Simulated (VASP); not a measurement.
A run of VASP 6.6.1 is set up as follows.

Contents of INCAR:

```
SYSTEM = Mg2C
PREC = Accurate
ENCUT = 600
EDIFF = 1E-6
ISMEAR = 0
SIGMA = 0.2
LREAL = .False.
LASPH = .True.
NELM = 120
ALGO = Normal
ISIF = 2
LWAVE = .False.
LCHARG = .False.
GGA = PE
NBANDS = 11
GGA_COMPAT = .False.
```

KPOINTS

```
Automatic mesh
0
Gamma
  6 6 6
  0 0 0
```

POSCAR

```
Mg2C
1.0
    0.0000000000      2.7109426181      2.7109426181
    2.7109426181      0.0000000000      2.7109426181
    2.7109426181      2.7109426181      0.0000000000
C Mg
1 2
Direct
    0.0000000000      0.0000000000      0.0000000000
    0.2500000000      0.2500000000      0.2500000000
    0.7500000000      0.7500000000      0.7500000000
```

Potentials or basis: VASP PAW PBE potentials, release 64 (C, Mg).

Run with:

```bash
$ cat potpaw_PBE.64/C/POTCAR potpaw_PBE.64/Mg/POTCAR > POTCAR
$ mpirun -np 1 vasp_std > vasp.out
```

**Question.** Estimate the band gap on the k mesh.

**Answer.** 0.73 eV (least direct gap 1.49 eV).

**Question.** What does it give for the pressure?

**Answer.** 1.7 GPa.

Caveat: the structure was generated, so it needn't be the stable form of Mg2C; semilocal functionals underestimate gaps, and a narrow one can read as zero. A k mesh can miss the band edges.

Timing: the PBE single point behind this (3 atoms in its input) needed 11 s on one MPI rank of Intel Xeon 8481C. The host was shared, so the time is rough.
